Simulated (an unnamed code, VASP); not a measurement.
## P in VASP and in the unnamed code

The input POSCAR:

```
P
1.0
    2.4373466997      0.0000000000      0.0000000000
    0.0000000000      2.4373466997      0.0000000000
    0.0487469340      0.0000000000      2.4373466997
P
1
Direct
    0.0000000000      0.0000000000      0.0000000000
```

The input INCAR.step1:

```
SYSTEM = P
  PREC = Accurate
  ENCUT = 520
  ISMEAR = 0
  SIGMA = 0.1
  LREAL = .FALSE.
  LASPH = .TRUE.
  NELM = 80
  NBANDS = 8
  GGA = PE
  ALGO = Normal
  EDIFF = 1E-4
  LWAVE = .TRUE.
  LCHARG = .FALSE.
```

File INCAR.step2:

```
SYSTEM = P
  PREC = Accurate
  ENCUT = 520
  EDIFF = 1E-7
  ISMEAR = 0
  SIGMA = 0.1
  LREAL = .FALSE.
  LASPH = .TRUE.
  NELM = 80
  ALGO = Normal
  ISIF = 2
  LWAVE = .FALSE.
  LCHARG = .FALSE.
  METAGGA = R2SCAN
  LMIXTAU = .TRUE.
  NBANDS = 8
  ISTART = 1
```

Contents of KPOINTS:

```
Automatic mesh
0
G
  22 22 22
  0 0 0
```

Input for the unnamed code:

```yaml
crystal:
  lattice:
    - [2.4373466997, 0.0, 0.0]
    - [0.0, 2.4373466997, 0.0]
    - [0.048746934, 0.0, 2.4373466997]
  atoms:
    - { symbol: P, position: [0.0, 0.0, 0.0] }
basis:
  ecutwfc: 500
kpoints:
  mp_grid: { grid: [22, 22, 22] }
hamiltonian:
  xc: r2scan
scf:
  occupations: { method: gaussian, width: 0.1 }
output:
  forces: true
  stress: true
  eigenvalues: true
```

Change from the starting cell: shear of c along a, cell held, atoms relaxed: +2.0 %.

Alike in both runs: task single point; functional r2SCAN; k mesh 22 × 22 × 22; occupations gaussian, width 0.1 eV; no spin polarisation.

```csv
,VASP,unnamed code
version,VASP 6.6.1,unnamed code
potentials or method,"VASP PAW PBE potentials, release 64 (P)","scalar-relativistic, plane waves, PAW"
plane-wave cutoff (eV),520,500
valence electrons in the cell,5,5
```

The unnamed code gave:

```
gap on the k mesh at the Fermi level (eV)                     : none
pressure (GPa)                                                : -0.2
traceless stress, the component that is largest in VASP (GPa) : -1.73
```

Estimate VASP's values.

gap on the k mesh at the Fermi level (eV): none; pressure (GPa): -0.7; traceless stress, the component that is largest in VASP (GPa): -1.74.

VASP's potentials were made for PBE, not for r2SCAN. A gap of «none» marks a metal or a gap that the smearing closes.

Time and hardware:

|  | VASP | unnamed code |
| --- | --- | --- |
| wall time | not given | 53 s |
| run on | 1 core | 1 thread |
| processor | Intel Xeon 8259CL | Arm Neoverse V1 |
| launch command | `mpirun -np 1 vasp_std > vasp.out` | `dft run input.yaml --threads 1 --pin off --max-ram 2560MiB --backend cpu --events-out ev --progress --plain --runs-dir out` |

Each run was timed once on a shared host, so it is rough. A time includes anything else that the run computed. The unnamed code was a development build. These times show the scale of the cost.
